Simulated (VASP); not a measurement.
# BiTeP3 (I4/mcm) in VASP: single point with PBEsol

Aim: the single point of BiTeP3 with PBEsol.

Program: VASP 6.6.1. These are calculated values, not measurements. Logs are shortened: lines on timing, memory, paths and dates and some standing lists are left out, and cuts for length are marked.

## (1) The cell of the first run

Symmetry: I4/mcm, No. 140, tetragonal system. The conventional cell has a = 6.627 Å, b = 6.627 Å, c = 10.901 Å, α = 90.00°, β = 90.00°, γ = 90.00°. Bi (site symmetry -42m) has 8 P at 2.93 to 3.31 Å within 3.9 Å. Within 3.5 Å of Te (site symmetry 4/m) lie 6 P at 2.66 to 2.73 Å. Within 3.0 Å of P (site symmetry m2m) lie 1 P at 2.18 Å and 2 Te at 2.66 Å and 2 Bi at 2.93 Å. Within 3.6 Å of P (site symmetry 422) lie 2 Te at 2.73 Å and 4 Bi at 3.31 Å.

## (2) Single point, PBEsol

INCAR reads:

```
ALGO = Normal
EDIFF = 1E-6
ENCUT = 500
GGA = PS
GGA_COMPAT = False
ISIF = 2
ISMEAR = -1
LASPH = True
LCHARG = True
LELF = True
LREAL = False
LVHAR = True
LWAVE = False
NBANDS = 47
NELM = 120
PREC = Accurate
SIGMA = 0.03
```

KPOINTS reads:

```
k-points
0
Gamma
  4 4 4
```

POSCAR reads:

```
BiTeP3
1.0
   -3.3133809345      3.3133809345      5.4505408679
    3.3133809345     -3.3133809345      5.4505408679
    3.3133809345      3.3133809345     -5.4505408679
Bi Te P
2 2 6
Direct
    0.7500000000      0.2500000000      0.5000000000
    0.2500000000      0.7500000000      0.5000000000
    0.0000000000      0.0000000000      0.0000000000
    0.5000000000      0.5000000000      0.0000000000
    0.8837796961      0.3837796961      0.2675593922
    0.3837796961      0.1162203039      0.5000000000
    0.6162203039      0.8837796961      0.5000000000
    0.1162203039      0.6162203039      0.7324406078
    0.7500000000      0.7500000000      0.0000000000
    0.2500000000      0.2500000000      0.0000000000
```

Potentials or basis: VASP PAW PBE potentials, release 64 (Bi_d, Te, P).

On the command line:

```bash
> cat potpaw_PBE.64/Bi_d/POTCAR potpaw_PBE.64/Te/POTCAR potpaw_PBE.64/P/POTCAR > POTCAR
> mpirun -np 1 vasp_std > vasp.out
```

OUTCAR:

```text
EDIFF = 1E-6
   ENCUT = 500
   GGA = PS
   ISIF = 2
   ISMEAR = -1
   LASPH = True
   LREAL = False
   NELM = 120
   PREC = Accurate

 ion  position               nearest neighbor table
   1  0.750  0.250  0.500-   5 2.93   8 2.93   7 2.93   6 2.93   9 3.31  10 3.31   9 3.31  10 3.31

   2  0.250  0.750  0.500-   5 2.93   8 2.93   7 2.93   6 2.93   9 3.31  10 3.31  10 3.31   9 3.31

   3  0.000  0.000  0.000-   6 2.66   7 2.66   8 2.66   5 2.66  10 2.73   9 2.73
   4  0.500  0.500  0.000-   7 2.66   6 2.66   8 2.66   5 2.66  10 2.73   9 2.73
   5  0.884  0.384  0.268-   8 2.18   4 2.66   3 2.66   2 2.93   1 2.93
   6  0.384  0.116  0.500-   7 2.18   4 2.66   3 2.66   2 2.93   1 2.93
   7  0.616  0.884  0.500-   6 2.18   3 2.66   4 2.66   2 2.93   1 2.93
   8  0.116  0.616  0.732-   5 2.18   4 2.66   3 2.66   2 2.93   1 2.93
   9  0.750  0.750  0.000-   3 2.73   4 2.73   1 3.31   2 3.31   1 3.31   2 3.31
  10  0.250  0.250  0.000-   3 2.73   4 2.73   1 3.31   2 3.31   2 3.31   1 3.31

  LATTYP: Found a body centered tetragonal cell.
 ALAT       =     6.6267618690
 C/A-ratio  =     1.6450088220

  Lattice vectors:

 A1 = (  -3.3133809345,   3.3133809345,   5.4505408679)
 A2 = (   3.3133809345,  -3.3133809345,   5.4505408679)
 A3 = (   3.3133809345,   3.3133809345,  -5.4505408679)

Analysis of symmetry for initial positions (statically):
=====================================================================
 Subroutine PRICEL returns:
 Original cell was already a primitive cell.

 Routine SETGRP: Setting up the symmetry group for a
 body centered tetragonal supercell.

 Subroutine GETGRP returns: Found 16 space group operations
 (whereof  8 operations were pure point group operations)
 out of a pool of 16 trial point group operations.

The static configuration has the point symmetry C_4h.
 The point group associated with its full space group is D_4h.

Analysis of symmetry for dynamics (positions and initial velocities):
=====================================================================
 Subroutine PRICEL returns:
 Original cell was already a primitive cell.

 Routine SETGRP: Setting up the symmetry group for a
 body centered tetragonal supercell.

 Subroutine GETGRP returns: Found 16 space group operations
 (whereof  8 operations were pure point group operations)
 out of a pool of 16 trial point group operations.

The dynamic configuration has the point symmetry C_4h.
 The point group associated with its full space group is D_4h.

 Subroutine INISYM returns: Found 16 space group operations
 (whereof  8 operations are pure point group operations),
 and found     1 'primitive' translations

----------------------------------------------------------------------------------------

                                     Primitive cell

  volume of cell :     239.3549

  direct lattice vectors                    reciprocal lattice vectors
    -3.313380935  3.313380935  5.450540868     0.000000000  0.150903265  0.091734015
     3.313380935 -3.313380935  5.450540868     0.150903265  0.000000000  0.091734015
     3.313380935  3.313380935 -5.450540868     0.150903265  0.150903265  0.000000000

  length of vectors
     7.187863534  7.187863534  7.187863534     0.176598202  0.176598202  0.213409443

  position of ions in fractional coordinates (direct lattice)
     0.750000000  0.250000000  0.500000000
     0.250000000  0.750000000  0.500000000
     0.000000000  0.000000000  0.000000000
     0.500000000  0.500000000  0.000000000
     0.883779696  0.383779696  0.267559392
     0.383779696  0.116220304  0.500000000
     0.616220304  0.883779696  0.500000000
     0.116220304  0.616220304  0.732440608
     0.750000000  0.750000000  0.000000000
     0.250000000  0.250000000  0.000000000

  ion indices of the primitive-cell ions
   primitive index   ion index
                 1           1
                 2           2
                 3           3
                 4           4
                 5           5
                 6           6
                 7           7
                 8           8
                 9           9
                10          10

----------------------------------------------------------------------------------------

 KPOINTS: k-points

Automatic generation of k-mesh.
 Grid dimensions read from file:
 generate k-points for:    4    4    4

 Generating k-lattice:

  Cartesian coordinates                     Fractional coordinates (reciprocal lattice)
     0.000000000  0.037725816  0.022933504     0.250000000 -0.000000000  0.000000000
     0.037725816  0.000000000  0.022933504    -0.000000000  0.250000000  0.000000000
     0.037725816  0.037725816  0.000000000     0.000000000  0.000000000  0.250000000

  Length of vectors
     0.044149550  0.044149550  0.053352361

  Shift w.r.t. Gamma in fractional coordinates (k-lattice)
     0.000000000  0.000000000  0.000000000

 Subroutine IBZKPT returns following result:
 ===========================================

 Found     13 irreducible k-points:

 Following reciprocal coordinates:
            Coordinates               Weight
  0.000000  0.000000  0.000000      1.000000
  0.250000  0.000000  0.000000      8.000000
  0.500000  0.000000  0.000000      4.000000
  0.250000  0.250000  0.000000      8.000000
  0.500000  0.250000 -0.000000     16.000000
 -0.250000  0.250000  0.000000      4.000000
  0.500000  0.500000  0.000000      2.000000
  0.250000  0.250000  0.250000      2.000000
 -0.250000  0.250000  0.250000      4.000000
  0.500000  0.500000  0.250000      4.000000
 -0.250000  0.500000  0.250000      8.000000
 -0.250000 -0.250000  0.250000      2.000000
  0.500000  0.500000  0.500000      1.000000
   k-points           NKPTS =     13   k-points in BZ     NKDIM =     13   number of bands    NBANDS=     47
   number of dos      NEDOS =    301   number of ions     NIONS =     10
   total plane-waves  NPLWV = 157464
   dimension x,y,z NGX =    54 NGY =   54 NGZ =   54
   dimension x,y,z NGXF=   108 NGYF=  108 NGZF=  108
   ions per type =               2   2   6
   NGX,Y,Z   is equivalent  to a cutoff of  12.49, 12.49, 12.49 a.u.
   NGXF,Y,Z  is equivalent  to a cutoff of  24.98, 24.98, 24.98 a.u.
 SYSTEM =  unknown system
   PREC   = accura    normal or accurate (medium, high low for compatibility)
   ISTART =      0    job   : 0-new  1-cont  2-samecut
   ICHARG =      2    charge: 1-file 2-atom 10-const
   ISPIN  =      1    spin polarized calculation?
   LNONCOLLINEAR =      F non collinear calculations
   LSORBIT =      F    spin-orbit coupling
   LASPH  =      T    aspherical Exc in radial PAW
   ENCUT  =  500.0 eV  36.75 Ry    6.06 a.u.  13.11 13.11 13.11*2*pi/ulx,y,z
   NELM   =    120;   NELMIN=  2; NELMDL= -5     # of ELM steps
   EDIFF  = 0.1E-05   stopping-criterion for ELM
   LREAL  =      F    real-space projection
   EDIFFG = 0.1E-04   stopping-criterion for IOM
   NSW    =      0    number of steps for IOM
   IBRION =     -1    ionic relax: 0-MD 1-quasi-New 2-CG
   NFREE  =      0    steps in history (QN), initial steepest desc. (CG)
   ISIF   =      2    stress and relaxation
   ISYM   =      2    0-nonsym 1-usesym 2-fastsym
   POTIM  = 0.5000    time-step for ionic-motion
   TEBEG  =    0.0;   TEEND  =   0.0 temperature during run
   PSTRESS=    0.0 pullay stress
   NELECT =      72.0000    total number of electrons
   NUPDOWN=      -1.0000    fix difference up-down
   EMIN   =  10.00;   EMAX   =-10.00  energy-range for DOS
   EFERMI =   0.00;   METHOD = LEGACY
   ISMEAR =    -1;   SIGMA  =   0.03  broadening in eV -4-tet -1-fermi 0-gaus
   EFERMI_NEDOS =   21; number of points for ismear=-14 and -15
   IALGO  =     38    algorithm
   IMIX   =      4    mixing-type and parameters
     AMIX     =   0.40;   BMIX     =  1.00
     AMIX_MAG =   1.60;   BMIX_MAG =  1.00
  volume/ion in A,a.u.               =      23.94       161.52
  Fermi-wavevector in a.u.,A,eV,Ry     =   1.096911  2.072862 16.370729  1.203215
  Thomas-Fermi vector in A             =   2.233262
   LORBIT       =      0    0 simple, 1 ext, 2 COOP (PROOUT), +10 PAW based schemes
   GGA     = PS    functional components
   LHFCALC =     F    Hartree Fock is set to
   AEXX    =    0.0000 exact exchange contribution
   IVDW    =     0    specifies the selected vdW correction
   LEPSILON=     F    determine dielectric tensor
   LRPA    =     F    only Hartree local field effects (RPA)
 non-spin polarized calculation
  energy-cutoff  :      500.00
  volume of cell :      239.35
 maximum number of plane-waves:      6104
 NGX is ok and might be reduce to    54

 number of electron      71.9999992 magnetization

 Free energy of the ion-electron system (eV)
  ---------------------------------------------------
  ext. energy  EPLUGINS =         0.00000000
  ---------------------------------------------------
  free energy    TOTEN  =       -45.33514177 eV

  energy without entropy =      -45.31426697  energy(sigma->0) =      -45.32470437

 E-fermi :   6.8811     XC(G=0): -10.0209

 val. band max:        6.8592572382   @ k =  -0.2500   0.2500   0.0000
 cond. band min:       6.9033291453   @ k =   0.2500   0.2500   0.0000
 fundamental gap:      0.0440719071
 Fermi energy:         6.8811127386

 k-point     1 :       0.0000    0.0000    0.0000
  band No.  band energies     occupation
      1     -16.3399      2.00000
      2     -16.3295      2.00000
      3     -16.2923      2.00000
      4     -16.2923      2.00000
      5     -16.2900      2.00000
      6     -16.2900      2.00000
[... 39 lines left out ...]
     46      10.1976      0.00000
     47      10.1976      0.00000

 k-point     2 :       0.2500    0.0000    0.0000
  band No.  band energies     occupation
      1     -16.3384      2.00000
      2     -16.3310      2.00000
      3     -16.2920      2.00000
      4     -16.2920      2.00000
      5     -16.2903      2.00000
      6     -16.2903      2.00000
[... 542 lines left out ...]
 k-point    13 :       0.5000    0.5000    0.5000
  band No.  band energies     occupation
      1     -16.3367      2.00000
      2     -16.3326      2.00000
      3     -16.2913      2.00000
      4     -16.2913      2.00000
      5     -16.2909      2.00000
      6     -16.2909      2.00000
[... 39 lines left out ...]
     46      10.5579      0.00000
     47      10.5721      0.00000

------------------------ aborting loop because EDIFF is reached ----------------------------------------

  FORCE on cell =-STRESS in cart. coord.  units (eV):
  Direction    XX          YY          ZZ          XY          YZ          ZX
  --------------------------------------------------------------------------------------
  -------------------------------------------------------------------------------------
  Total        0.0411804      0.0411804      0.0824213      0.0000000     -0.0000000      0.0000000
  in kB        0.2756505      0.2756505      0.5517060      0.0000000     -0.0000000      0.0000000
  external PRESSURE =       0.3676690 kB  Pullay stress =       0.0000000 kB

 VOLUME and BASIS-vectors are now :
 -----------------------------------------------------------------------------
  energy-cutoff  :      500.00
  volume of cell :      239.35
      direct lattice vectors                 reciprocal lattice vectors
    -3.313380935  3.313380935  5.450540868     0.000000000  0.150903265  0.091734015
     3.313380935 -3.313380935  5.450540868     0.150903265  0.000000000  0.091734015
     3.313380935  3.313380935 -5.450540868     0.150903265  0.150903265  0.000000000

 POSITION                                       TOTAL-FORCE (eV/Angst)
 -----------------------------------------------------------------------------------
     -0.00000      3.31338      2.72527         0.000000     -0.000000      0.000000
      3.31338     -0.00000      2.72527         0.000000     -0.000000      0.000000
      0.00000      0.00000      0.00000         0.000000     -0.000000      0.000000
      0.00000      0.00000      5.45054         0.000000     -0.000000      0.000000
     -0.77016      2.54322      5.45054         0.016041      0.016041      0.000000
      0.77016      2.54322     -0.00000        -0.016041      0.016041     -0.000000
      2.54322      0.77016      5.45054         0.016041     -0.016041     -0.000000
      4.08355      0.77016      0.00000        -0.016041     -0.016041     -0.000000
      0.00000      0.00000      8.17581         0.000000     -0.000000      0.000000
      0.00000      0.00000      2.72527         0.000000     -0.000000      0.000000
 -----------------------------------------------------------------------------------
    total drift:                               -0.000000     -0.000000      0.000000

  FREE ENERGIE OF THE ION-ELECTRON SYSTEM (eV)
  ---------------------------------------------------
  free  energy   TOTEN  =       -45.3351417710 eV

  energy  without entropy=      -45.3142669725  energy(sigma->0) =      -45.32470437
```

It took 4.3 min on 1 thread of Intel Xeon 8481C, shared host; peak memory 0.45 GiB.

What came out:

* Free energy: -45.3351 eV
* Pressure: 0.0 GPa
* Largest force: 0.023 eV/Å
* Band gap on the k mesh: zero (bands 36 and 37 overlap by 0.67 eV)

Forces in eV/Å, atoms in the order of the input:
```
Bi   0.000  0.000  0.000
Bi   0.000  0.000  0.000
Te   0.000  0.000  0.000
Te   0.000  0.000  0.000
P    0.016  0.016  0.000
P   -0.016  0.016  0.000
P    0.016 -0.016  0.000
P   -0.016 -0.016  0.000
P    0.000  0.000  0.000
P    0.000  0.000  0.000
```

Levels at points of the mesh, in eV from the Fermi level:
```tsv
k point	band 33	band 34	band 35	band 36	band 37	band 38	band 39	band 40
(0.00, 0.00, 0.00)	-0.81	-0.78	-0.78	-0.77	0.18	0.18	0.54	1.66
(0.50, 0.00, 0.00)	-1.57	-1.57	-0.36	-0.36	0.66	0.66	1.18	1.18
(0.50, 0.50, 0.00)	-1.14	-1.06	-0.63	-0.46	-0.37	0.24	0.29	0.31
(0.50, 0.50, 0.50)	-0.85	-0.85	-0.79	-0.53	-0.53	0.56	1.38	1.38
```

Caveat: the PAW data sets were made with another functional, which shifts forces and pressure a little; spin-orbit coupling is left out, which moves the levels of the heavy elements.

The gap in the log of VASP goes by the Fermi energy; the results here count the filled bands.